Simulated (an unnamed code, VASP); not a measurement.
## One calculation of Zn2CdSe3, two programs

INCAR

```
SYSTEM = Zn2CdSe3
  PREC = Accurate
  ENCUT = 600
  EDIFF = 1E-7
  ISMEAR = 0
  SIGMA = 0.1
  LREAL = .FALSE.
  LASPH = .TRUE.
  NELM = 60
  ALGO = Normal
  ISIF = 3
  LWAVE = .FALSE.
  LCHARG = .FALSE.
  GGA = PE
  IBRION = 2
  NSW = 90
  EDIFFG = -0.04
```

The input KPOINTS:

```
Automatic mesh
0
G
  6 6 6
  0 0 0
```

The input POSCAR:

```
Zn2CdSe3
1.0
   -2.0113301300      2.0113301300      8.5333510600
    2.0113301300     -2.0113301300      8.5333510600
    2.0113301300      2.0113301300     -8.5333510600
Zn Cd Se
2 1 3
Direct
    0.6666666700      0.6666666700      0.0000000000
    0.3333333300      0.3333333300      0.0000000000
    0.0000000000      0.0000000000      0.0000000000
    0.5833333300      0.0833333300      0.5000000000
    0.2500000000      0.7500000000      0.5000000000
    0.9166666700      0.4166666700      0.5000000000
```

Input for the unnamed code:

```yaml
crystal:
  lattice:
    - [-2.01133013, 2.01133013, 8.53335106]
    - [2.01133013, -2.01133013, 8.53335106]
    - [2.01133013, 2.01133013, -8.53335106]
  atoms:
    - { symbol: Zn, position: [0.66666667, 0.66666667, 0.0] }
    - { symbol: Zn, position: [0.33333333, 0.33333333, 0.0] }
    - { symbol: Cd, position: [0.0, 0.0, 0.0] }
    - { symbol: Se, position: [0.58333333, 0.08333333, 0.5] }
    - { symbol: Se, position: [0.25, 0.75, 0.5] }
    - { symbol: Se, position: [0.91666667, 0.41666667, 0.5] }
basis:
  ecutwfc: 420
kpoints:
  mp_grid: { grid: [6, 6, 6] }
hamiltonian:
  xc: pbe
scf:
  occupations: { method: gaussian, width: 0.1 }
  lower_state_search: "off"
output:
  forces: true
  stress: true
  eigenvalues: true
relax:
  adjacent_minimum: "off"
  f_tol: 0.04
  max_steps: 70
  cell: { stress_tol: 0.4 }
```

Alike in both runs: task relaxation of cell and atoms; functional PBE; k mesh 6 × 6 × 6; occupations gaussian, width 0.1 eV; no spin polarisation.

|  | VASP | unnamed code |
| --- | --- | --- |
| version | VASP 6.6.1 | unnamed code |
| potentials or method | VASP PAW PBE potentials, release 64 (Zn, Cd, Se) | scalar-relativistic, plane waves, PAW |
| plane-wave cutoff (eV) | 600 | 420 |
| valence electrons in the cell | 54 | 92 |

The unnamed code gave:

| Quantity | Value |
| --- | --- |
| gap on the k mesh at the Fermi level, each at its own relaxed structure (eV) | 0.83 |
| relaxed volume (Å³/atom) | 25.48 |
| relaxed length of the cell vector where the two differ most in proportion (Å) | 9.332 |

Task: Which values does VASP return?

Result: gap on the k mesh at the Fermi level, each at its own relaxed structure (eV): 0.82; relaxed volume (Å³/atom): 25.53; relaxed length of the cell vector where the two differ most in proportion (Å): 9.360.

VASP's potentials hold 54 valence electrons a cell and the unnamed code's 92, so a difference there can come from the potentials and not from the codes.

Time and hardware:

- unnamed code: 165 s of wall time on 1 thread of an Intel Xeon at 2.5 GHz (Skylake/Cascade Lake), started by `dft run input.yaml --threads 1 --pin off --max-ram 2560MiB --backend cpu --events-out ev --progress --plain --runs-dir out`.

Each run was timed once on a host shared with other jobs, which can slow it. The unnamed code's time covers its whole relaxation, of 4 steps. The unnamed code was a development build. These times show the scale of the cost.
